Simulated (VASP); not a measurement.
# K (P6_3/mmc) in VASP: notebook, part 2 of 2

VASP 6.6.1. Earlier steps stand in the parts before.

## 4. Single point, PBE+D3(BJ) (strain along c alone, the other axes held: -2.0 %)

Input file INCAR:

```
ALGO = Fast ; EDIFF = 1E-7
ENCUT = 520 ; GGA = PE
ISIF = 2 ; ISMEAR = 0
IVDW = 12 ; LASPH = T
LCHARG = T ; LELF = T
LREAL = F ; LVHAR = T
LWAVE = F ; NBANDS = 26
NELM = 60 ; PREC = Accurate
SIGMA = 0.1
```

Input file KPOINTS:

```
k-points
0
Gamma
  12 12 4
```

Input file POSCAR:

```
K
1.0
    4.6146036413      0.0000000000      0.0000000000
   -2.3073018206      3.9963639817      0.0000000000
    0.0000000000      0.0000000000     14.7119328018
K
4
Direct
    0.0000000000      0.0000000000      0.0000000000
    0.3333333333      0.6666666667      0.7500000000
    0.0000000000      0.0000000000      0.5000000000
    0.6666666667      0.3333333333      0.2500000000
```

On the command line:

```console
cat potpaw_PBE.64/K_sv/POTCAR > POTCAR
mpirun -np 1 vasp_std > vasp.out
```

It took 5.6 min on 1 thread of AMD EPYC 9R45 (Zen 5), shared host; peak memory 0.53 GiB.

The run converged. Its results:

```
Free energy                : -4.6646 eV
Pressure                   : 0.1 GPa
Band gap on the k mesh     : zero (bands 18 and 19 overlap by 2.36 eV)
Dispersion energy per atom : -0.123 eV
```

Stress tensor (GPa, compression positive):
```
0.03 0.00 0.00
0.00 0.03 0.00
0.00 0.00 0.14
```

Levels at points of the mesh, in eV from the Fermi level:
| k point | band 14 | band 15 | band 16 | band 17 | band 18 | band 19 | band 20 | band 21 | band 22 | band 23 |
| --- | --- | --- | --- | --- | --- | --- | --- | --- | --- | --- |
| (0.00, 0.00, 0.00) | -15.53 | -15.53 | -15.53 | -2.28 | -1.49 | -1.49 | 0.39 | 0.67 | 2.89 | 2.91 |
| (0.50, 0.00, 0.00) | -15.55 | -15.55 | -15.54 | 0.12 | 0.19 | 0.61 | 0.62 | 0.84 | 0.90 | 1.83 |
| (0.00, 0.00, 0.50) | -15.53 | -15.53 | -15.53 | -2.08 | -2.08 | -0.59 | -0.59 | 1.74 | 1.74 | 3.91 |
| (0.50, 0.00, 0.50) | -15.55 | -15.54 | -15.54 | 0.25 | 0.25 | 0.36 | 0.36 | 1.23 | 1.23 | 1.58 |

Caveat: the cell differs from its parent crystal (strain along c alone, the other axes held: -2.0 %).

## 5. Single point, PBE+D3(BJ) (strain along c alone, the other axes held: -1.0 %)

Input file INCAR:

```
SYSTEM = K
ALGO     = Fast           ! electronic algorithm
EDIFF    = 1E-7           ! SCF threshold, eV
ENCUT    = 520            ! plane-wave cutoff, eV
GGA      = PE             ! functional
ISIF     = 2              ! what is computed and relaxed
ISMEAR   = 0              ! smearing method
IVDW     = 12             ! dispersion correction
LASPH    = .True.         ! aspherical terms in the spheres
LCHARG   = .True.         ! write CHGCAR
LELF     = .True.         ! ELF
LREAL    = .False.        ! projectors in reciprocal space
LVHAR    = .True.       
LWAVE    = .False.        ! write WAVECAR
NBANDS   = 26             ! bands
NELM     = 80             ! most SCF steps
PREC     = Accurate       ! precision mode
SIGMA    = 0.1            ! smearing width, eV
```

Input file KPOINTS:

```
k-points
0
Gamma
  12 12 4
  0 0 0
```

Changes to POSCAR since step 4:

```diff
@@ -4,3 +4,3 @@
    -2.3073018206      3.9963639817      0.0000000000
-    0.0000000000      0.0000000000     14.7119328018
+    0.0000000000      0.0000000000     14.8620545651
 K
```

Potentials or basis: VASP PAW PBE potentials, release 64 (K_sv).

On the command line:

```console
cat potpaw_PBE.64/K_sv/POTCAR > POTCAR
mpirun -np 1 vasp_std > vasp.out
```

OUTCAR:

```text
SYSTEM = K
   EDIFF = 1E-7
   ENCUT = 520
   GGA = PE
   ISIF = 2
   ISMEAR = 0
   IVDW = 12
   LASPH = .True.
   LREAL = .False.
   NELM = 80
   PREC = Accurate
 IVDW          = 12

 ion  position               nearest neighbor table
   1  0.000  0.000  0.000-
   2  0.333  0.667  0.750-
   3  0.000  0.000  0.500-
   4  0.667  0.333  0.250-

  LATTYP: Found a hexagonal cell.
 ALAT       =     4.6146036413
 C/A-ratio  =     3.2206567932

  Lattice vectors:

 A1 = (   4.6146036413,   0.0000000000,   0.0000000000)
 A2 = (  -2.3073018206,   3.9963639817,   0.0000000000)
 A3 = (   0.0000000000,   0.0000000000,  14.8620545651)

Analysis of symmetry for initial positions (statically):
=====================================================================
 Subroutine PRICEL returns:
 Original cell was already a primitive cell.

 Routine SETGRP: Setting up the symmetry group for a
 hexagonal supercell.

 Subroutine GETGRP returns: Found 24 space group operations
 (whereof 12 operations were pure point group operations)
 out of a pool of 24 trial point group operations.

The static configuration has the point symmetry D_3d.
 The point group associated with its full space group is D_6h.

Analysis of symmetry for dynamics (positions and initial velocities):
=====================================================================
 Subroutine PRICEL returns:
 Original cell was already a primitive cell.

 Routine SETGRP: Setting up the symmetry group for a
 hexagonal supercell.

 Subroutine GETGRP returns: Found 24 space group operations
 (whereof 12 operations were pure point group operations)
 out of a pool of 24 trial point group operations.

The dynamic configuration has the point symmetry D_3d.
 The point group associated with its full space group is D_6h.

 Subroutine INISYM returns: Found 24 space group operations
 (whereof 12 operations are pure point group operations),
 and found     1 'primitive' translations

----------------------------------------------------------------------------------------

                                     Primitive cell

  volume of cell :     274.0806

  direct lattice vectors                    reciprocal lattice vectors
     4.614603641  0.000000000  0.000000000     0.216703335  0.125113729  0.000000000
    -2.307301821  3.996363982  0.000000000     0.000000000  0.250227458  0.000000000
     0.000000000  0.000000000 14.862054565     0.000000000  0.000000000  0.067285448

  length of vectors
     4.614603641  4.614603641 14.862054565     0.250227458  0.250227458  0.067285448

  position of ions in fractional coordinates (direct lattice)
     0.000000000  0.000000000  0.000000000
     0.333333333  0.666666667  0.750000000
     0.000000000  0.000000000  0.500000000
     0.666666667  0.333333333  0.250000000

  ion indices of the primitive-cell ions
   primitive index   ion index
                 1           1
                 2           2
                 3           3
                 4           4

----------------------------------------------------------------------------------------

 KPOINTS: k-points

Automatic generation of k-mesh.
 Grid dimensions read from file:
 generate k-points for:   12   12    4

 Generating k-lattice:

  Cartesian coordinates                     Fractional coordinates (reciprocal lattice)
     0.018058611  0.010426144  0.000000000     0.083333333 -0.000000000  0.000000000
     0.000000000  0.020852288  0.000000000     0.000000000  0.083333333  0.000000000
     0.000000000  0.000000000  0.016821362     0.000000000  0.000000000  0.250000000

  Length of vectors
     0.020852288  0.020852288  0.016821362

  Shift w.r.t. Gamma in fractional coordinates (k-lattice)
     0.000000000  0.000000000  0.000000000

 Subroutine IBZKPT returns following result:
 ===========================================

 Found     57 irreducible k-points:

 Following reciprocal coordinates:
            Coordinates               Weight
  0.000000  0.000000  0.000000      1.000000
  0.083333  0.000000  0.000000      6.000000
  0.166667  0.000000  0.000000      6.000000
  0.250000  0.000000  0.000000      6.000000
  0.333333  0.000000  0.000000      6.000000
  0.416667  0.000000  0.000000      6.000000
[... 16 lines left out ...]
  0.250000  0.000000  0.250000     12.000000
  0.333333  0.000000  0.250000     12.000000
 [... further k-points ...]
   k-points           NKPTS =     57   k-points in BZ     NKDIM =     57   number of bands    NBANDS=     26
   number of dos      NEDOS =    301   number of ions     NIONS =      4
   total plane-waves  NPLWV = 145152
   dimension x,y,z NGX =    36 NGY =   36 NGZ =  112
   dimension x,y,z NGXF=    72 NGYF=   72 NGZF=  224
   ions per type =               4
   NGX,Y,Z   is equivalent  to a cutoff of  12.97, 12.97, 12.53 a.u.
   NGXF,Y,Z  is equivalent  to a cutoff of  25.94, 25.94, 25.06 a.u.
 SYSTEM =  K
   PREC   = accura    normal or accurate (medium, high low for compatibility)
   ISTART =      0    job   : 0-new  1-cont  2-samecut
   ICHARG =      2    charge: 1-file 2-atom 10-const
   ISPIN  =      1    spin polarized calculation?
   LNONCOLLINEAR =      F non collinear calculations
   LSORBIT =      F    spin-orbit coupling
   LASPH  =      T    aspherical Exc in radial PAW
   ENCUT  =  520.0 eV  38.22 Ry    6.18 a.u.   8.58  8.58 27.63*2*pi/ulx,y,z
   NELM   =     80;   NELMIN=  2; NELMDL= -5     # of ELM steps
   EDIFF  = 0.1E-06   stopping-criterion for ELM
   LREAL  =      F    real-space projection
   EDIFFG = 0.1E-05   stopping-criterion for IOM
   NSW    =      0    number of steps for IOM
   IBRION =     -1    ionic relax: 0-MD 1-quasi-New 2-CG
   NFREE  =      0    steps in history (QN), initial steepest desc. (CG)
   ISIF   =      2    stress and relaxation
   ISYM   =      2    0-nonsym 1-usesym 2-fastsym
   POTIM  = 0.5000    time-step for ionic-motion
   TEBEG  =    0.0;   TEEND  =   0.0 temperature during run
   PSTRESS=    0.0 pullay stress
   NELECT =      36.0000    total number of electrons
   NUPDOWN=      -1.0000    fix difference up-down
   EMIN   =  10.00;   EMAX   =-10.00  energy-range for DOS
   EFERMI =   0.00;   METHOD = LEGACY
   ISMEAR =     0;   SIGMA  =   0.10  broadening in eV -4-tet -1-fermi 0-gaus
   EFERMI_NEDOS =   21; number of points for ismear=-14 and -15
   IALGO  =     68    algorithm
   IMIX   =      4    mixing-type and parameters
     AMIX     =   0.40;   BMIX     =  1.00
     AMIX_MAG =   1.60;   BMIX_MAG =  1.00
  volume/ion in A,a.u.               =      68.52       462.40
  Fermi-wavevector in a.u.,A,eV,Ry     =   0.832178  1.572588  9.422310  0.692520
  Thomas-Fermi vector in A             =   1.945190
   LORBIT       =      0    0 simple, 1 ext, 2 COOP (PROOUT), +10 PAW based schemes
   GGA     = PE    functional components
   LHFCALC =     F    Hartree Fock is set to
   AEXX    =    0.0000 exact exchange contribution
   IVDW    =    12    specifies the selected vdW correction
   LEPSILON=     F    determine dielectric tensor
   LRPA    =     F    only Hartree local field effects (RPA)
 non-spin polarized calculation
 RMM-DIIS sequential band-by-band and
 Gauss-broadening in eV      SIGMA  =   0.10
  energy-cutoff  :      520.00
  volume of cell :      274.08
 maximum number of plane-waves:      7447
 NGX is ok and might be reduce to    36

 number of electron      35.9999994 magnetization

 Free energy of the ion-electron system (eV)
  ---------------------------------------------------
  ext. energy  EPLUGINS =         0.00000000
  ---------------------------------------------------
  free energy    TOTEN  =        -4.18051484 eV

  energy without entropy =       -4.16799074  energy(sigma->0) =       -4.17425279

 E-fermi :   0.0442     XC(G=0):  -5.8242

 val. band max:        0.0316173843   @ k =   0.2500   0.2500   0.2500
 cond. band min:       0.0665699941   @ k =   0.4167   0.0833   0.5000
 fundamental gap:      0.0349526098
 Fermi energy:         0.0442073023

 k-point     1 :       0.0000    0.0000    0.0000
  band No.  band energies     occupation
      1     -32.0461      2.00000
      2     -32.0436      2.00000
      3     -32.0431      2.00000
      4     -32.0405      2.00000
      5     -15.5794      2.00000
      6     -15.5359      2.00000
[... 685 lines left out ...]
     25       2.7113      0.00000
     26       2.8355      0.00000

 [... further k-points ...]

------------------------ aborting loop because EDIFF is reached ----------------------------------------

 Edisp (eV)   -0.48598

 E8    (eV) :    -0.2613

  FORCE on cell =-STRESS in cart. coord.  units (eV):
  Direction    XX          YY          ZZ          XY          YZ          ZX
  --------------------------------------------------------------------------------------
  -------------------------------------------------------------------------------------
  Total       0.01104     0.01104     0.09533     0.00000    -0.00000     0.00000
  in kB       0.06452     0.06452     0.55727     0.00000    -0.00000     0.00000
  external pressure =        0.23 kB  Pullay stress =        0.00 kB

 VOLUME and BASIS-vectors are now :
 -----------------------------------------------------------------------------
  energy-cutoff  :      520.00
  volume of cell :      274.08
      direct lattice vectors                 reciprocal lattice vectors
     4.614603641  0.000000000  0.000000000     0.216703335  0.125113729  0.000000000
    -2.307301821  3.996363982  0.000000000     0.000000000  0.250227458  0.000000000
     0.000000000  0.000000000 14.862054565     0.000000000  0.000000000  0.067285448

 POSITION                                       TOTAL-FORCE (eV/Angst)
 -----------------------------------------------------------------------------------
      0.00000      0.00000      0.00000         0.000000      0.000000      0.000000
     -0.00000      2.66424     11.14654        -0.000000      0.000000     -0.000000
      0.00000      0.00000      7.43103         0.000000      0.000000      0.000000
      2.30730      1.33212      3.71551        -0.000000     -0.000000     -0.000000
 -----------------------------------------------------------------------------------
    total drift:                               -0.000000      0.000000     -0.000000

  FREE ENERGIE OF THE ION-ELECTRON SYSTEM (eV)
  ---------------------------------------------------
  free  energy   TOTEN  =        -4.6664936615 eV

  energy  without entropy=       -4.6539695638  energy(sigma->0) =       -4.66023161
```

Run time: 6 min. Hardware: 1 thread of AMD EPYC 9R45 (Zen 5), shared host; peak memory 0.52 GiB.

What came out:

```
Free energy                : -4.6665 eV
Pressure                   : 0.0 GPa
Band gap on the k mesh     : zero (bands 18 and 19 overlap by 2.38 eV)
Dispersion energy per atom : -0.121 eV
```

Levels at points of the mesh, in eV from the Fermi level:
```
           k point  band 14  band 15  band 16  band 17  band 18  band 19  band 20  band 21  band 22  band 23
(0.00, 0.00, 0.00)   -15.54   -15.54   -15.53    -2.26    -1.49    -1.49     0.36     0.63     2.85     2.86
(0.50, 0.00, 0.00)   -15.56   -15.55   -15.55     0.13     0.20     0.61     0.63     0.84     0.90     1.81
(0.00, 0.00, 0.50)   -15.54   -15.54   -15.54    -2.06    -2.06    -0.61    -0.61     1.69     1.69     3.85
(0.50, 0.00, 0.50)   -15.56   -15.55   -15.55     0.26     0.26     0.37     0.37     1.23     1.23     1.57
```

Caveat: the cell differs from its parent crystal (strain along c alone, the other axes held: -1.0 %).

## 6. Single point, PBE+D3(BJ) (strain along c alone, the other axes held: +1.0 %)

Input file INCAR:

```
PREC = Accurate
ENCUT = 520
EDIFF = 1E-7
ISMEAR = 0
SIGMA = 0.1
LREAL = F
LASPH = T
NELM = 80
ALGO = Fast
ISIF = 2
LWAVE = F
LCHARG = F
GGA = PE
IVDW = 12
NBANDS = 26
```

Input file KPOINTS:

```
Automatic mesh
0
Gamma
  12 12 4
```

Changes to POSCAR since step 5:

```diff
@@ -4,3 +4,3 @@
    -2.3073018206      3.9963639817      0.0000000000
-    0.0000000000      0.0000000000     14.8620545651
+    0.0000000000      0.0000000000     15.1622980917
 K
```

Potentials or basis: VASP PAW PBE potentials, release 64 (K_sv).

On the command line:

```console
cat potpaw_PBE.64/K_sv/POTCAR > POTCAR
mpirun -np 1 vasp_std > vasp.out
```

OUTCAR:

```text
PREC = Accurate
   ENCUT = 520
   EDIFF = 1E-7
   ISMEAR = 0
   LREAL = F
   LASPH = T
   NELM = 80
   ISIF = 2
   GGA = PE
   IVDW = 12
 IVDW          = 12

 ion  position               nearest neighbor table
   1  0.000  0.000  0.000-
   2  0.333  0.667  0.750-
   3  0.000  0.000  0.500-
   4  0.667  0.333  0.250-

  LATTYP: Found a hexagonal cell.
 ALAT       =     4.6146036413
 C/A-ratio  =     3.2857205668
[... 895 lines left out ...]

 Edisp (eV)   -0.47643

 E8    (eV) :    -0.2563

  FORCE on cell =-STRESS in cart. coord.  units (eV):
  Direction    XX          YY          ZZ          XY          YZ          ZX
  --------------------------------------------------------------------------------------
  -------------------------------------------------------------------------------------
  Total      -0.06079    -0.06079    -0.19260    -0.00000    -0.00000     0.00000
  in kB      -0.34831    -0.34831    -1.10355    -0.00000    -0.00000     0.00000
  external pressure =       -0.60 kB  Pullay stress =        0.00 kB

 VOLUME and BASIS-vectors are now :
 -----------------------------------------------------------------------------
  energy-cutoff  :      520.00
  volume of cell :      279.62
      direct lattice vectors                 reciprocal lattice vectors
     4.614603641  0.000000000  0.000000000     0.216703335  0.125113729  0.000000000
    -2.307301821  3.996363982  0.000000000     0.000000000  0.250227458  0.000000000
     0.000000000  0.000000000 15.162298092     0.000000000  0.000000000  0.065953063

 POSITION                                       TOTAL-FORCE (eV/Angst)
 -----------------------------------------------------------------------------------
      0.00000      0.00000      0.00000        -0.000000      0.000000      0.000000
     -0.00000      2.66424     11.37172         0.000000      0.000000     -0.000000
      0.00000      0.00000      7.58115        -0.000000      0.000000      0.000000
      2.30730      1.33212      3.79057         0.000000     -0.000000     -0.000000
 -----------------------------------------------------------------------------------
    total drift:                               -0.000000      0.000000     -0.000000

  FREE ENERGIE OF THE ION-ELECTRON SYSTEM (eV)
  ---------------------------------------------------
  free  energy   TOTEN  =        -4.6660010124 eV

  energy  without entropy=       -4.6530198435  energy(sigma->0) =       -4.65951043
```

stdout:

```text
POSCAR found type information on POSCAR K
 POSCAR found :  1 types and       4 ions
[... 18 lines left out ...]
 num prob  num prob  num prob  num prob WARNING in EDDRMM: call to ZHEGV failed, returncode =   6  3     22
 num prob  num prob  num prob  num prob  num prob  num prob  num prob  num prob  num prob  num prob  num prob  num prob  num prob  num prob  num prob  num prob  num prob  num prob  num prob  num prob RMM:  17    -0.418956938239E+01   -0.21533E-06   -0.16284E-06  4322   0.471E-03    0.128E-03
 num prob  num prob WARNING in EDDRMM: call to ZHEGV failed, returncode =   8  4     18
 num prob  num prob  num prob  num prob  num prob  num prob  num prob  num prob  num prob  num prob  num prob  num prob  num prob  num prob  num prob  num prob  num prob  num prob  num prob  num prob  num prob  num prob  num prob  num prob  num prob  num prob  num prob  num prob RMM:  18    -0.418956939525E+01   -0.12862E-07   -0.89767E-07  4034   0.361E-03
```

Wall time 6 min (1 thread of AMD EPYC 9R45 (Zen 5), shared host); peak memory 0.55 GiB.

What came out:

* Free energy: -4.6660 eV
* Pressure: -0.1 GPa
* Band gap on the k mesh: zero (bands 18 and 19 overlap by 2.40 eV)
* Dispersion energy per atom: -0.119 eV

Levels at points of the mesh, in eV from the Fermi level:
| k point | band 16 | band 17 | band 18 | band 19 | band 20 | band 21 |
| --- | --- | --- | --- | --- | --- | --- |
| (0.00, 0.00, 0.00) | -15.55 | -2.23 | -1.49 | -1.49 | 0.30 | 0.55 |
| (0.50, 0.00, 0.00) | -15.56 | 0.16 | 0.23 | 0.63 | 0.64 | 0.84 |
| (0.00, 0.00, 0.50) | -15.55 | -2.04 | -2.04 | -0.65 | -0.65 | 1.60 |
| (0.50, 0.00, 0.50) | -15.56 | 0.28 | 0.28 | 0.39 | 0.39 | 1.22 |

Caveat: the cell differs from its parent crystal (strain along c alone, the other axes held: +1.0 %).

## 7. The runs side by side

| cell | gap on the mesh (eV) | pressure (GPa) |
| --- | --- | --- |
| a = 4.615, b = 4.615, c = 15.012 Å, angles 90.0, 90.0, 120.0°, 4 atoms | none | 0.0 |
| a = 4.615, b = 4.615, c = 14.562 Å, angles 90.0, 90.0, 120.0°, 4 atoms | none | 0.1 |
| a = 4.615, b = 4.615, c = 14.712 Å, angles 90.0, 90.0, 120.0°, 4 atoms | none | 0.1 |
| a = 4.615, b = 4.615, c = 14.862 Å, angles 90.0, 90.0, 120.0°, 4 atoms | none | 0.0 |
| a = 4.615, b = 4.615, c = 15.162 Å, angles 90.0, 90.0, 120.0°, 4 atoms | none | -0.1 |

Alike in all rows: task single point; level PBE+D3(BJ); potentials or basis VASP PAW PBE potentials, release 64 (K_sv); no spin polarisation; k mesh 12 × 12 × 4; cutoff (eV) 520; smearing gaussian 0.1 eV.

Total energies depend on the potentials used, so only differences within one code and one set of settings carry meaning.

The gap in the log of VASP goes by the Fermi energy; the results here count the filled bands.